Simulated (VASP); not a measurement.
TiO2: single point with LDA

The system is TiO2.

```xyz
12
Lattice="-3.7842 3.7842 9.5146 1.8921 -1.8921 4.7573 1.8921 1.8921 -4.7573" Properties=species:S:1:pos:R:3 pbc="T T T"
Ti    0.0000    0.0000    0.0000
Ti    0.0000    1.8921    2.3786
Ti   -1.8921    1.8921    4.7573
Ti   -1.8921    3.7842    7.1359
O     0.0000    0.0000    1.9800
O     0.0000    1.8921    4.3586
O     0.0000    1.8921    0.3987
O     0.0000    0.0000    7.5346
O    -1.8921    1.8921    6.7373
O    -1.8921    3.7842    9.1159
O    -1.8921    3.7842    5.1560
O    -1.8921    1.8921   12.2919
```

* Program: VASP 6.6.1
* Task: single point
* Functional: LDA
* Potentials or basis: VASP PAW LDA potentials, release 64 (Ti_sv, O)
* Cutoff: 600 eV
* k mesh: 4 × 4 × 4
* Occupations: fermi-dirac, width 0.02 eV
* Spin: no spin polarisation
* Dipole correction: no
* Further INCAR settings: ALGO = Normal; EDIFF = 1e-06; NBANDS = 60

```yaml
Pressure: -5.8 GPa
Largest_force: 0.090 eV/Å
Band_gap_on_the_k_mesh: 2.04 eV
```

Forces in eV/Å, atoms in the order of the input:
```
Ti   0.000  0.000 -0.006
Ti   0.000  0.000  0.006
Ti   0.000  0.000 -0.006
Ti   0.000  0.000  0.006
O    0.000  0.000 -0.090
O    0.000  0.000 -0.083
O    0.000  0.000  0.090
O    0.000  0.000  0.083
O    0.000  0.000 -0.090
O    0.000  0.000 -0.083
O    0.000  0.000  0.090
O    0.000  0.000  0.083
```

Stress tensor (GPa, compression positive):
```
-6.10  0.00  0.00
 0.00 -6.10  0.00
 0.00  0.00 -5.14
```

Levels at points of the mesh, in eV from the valence-band top:
| k point | band 44 | band 45 | band 46 | band 47 | band 48 | band 49 | band 50 | band 51 | band 52 | band 53 |
| --- | --- | --- | --- | --- | --- | --- | --- | --- | --- | --- |
| (0.00, 0.00, 0.00) | -0.73 | -0.73 | -0.60 | -0.44 | -0.44 | 2.03 | 2.80 | 3.19 | 3.51 | 3.54 |
| (0.50, 0.00, 0.00) | -0.77 | -0.75 | -0.75 | -0.49 | -0.49 | 2.92 | 2.92 | 3.20 | 3.20 | 3.30 |
| (0.00, 0.50, 0.00) | -0.94 | -0.81 | -0.60 | 0.00 | 0.00 | 3.19 | 3.31 | 3.31 | 3.51 | 3.54 |
| (0.50, 0.50, 0.00) | -0.98 | -0.54 | -0.54 | -0.26 | -0.26 | 3.11 | 3.11 | 3.22 | 3.22 | 3.61 |
| (0.00, 0.50, 0.50) | -0.94 | -0.81 | -0.60 | -0.09 | -0.08 | 2.41 | 2.41 | 3.19 | 3.51 | 3.54 |
| (0.50, 0.50, 0.50) | -0.68 | -0.63 | -0.63 | -0.59 | -0.59 | 2.77 | 2.77 | 3.33 | 3.33 | 3.35 |

It took 6.6 min on 1 thread of Intel(R) Xeon(R) Platinum 8375C CPU @ 2.90GHz (Ice Lake) (shared host), peak memory 0.45 GiB.

Caveat: the k points lie up to 0.45 Å⁻¹ apart. A k mesh can miss the band edges.
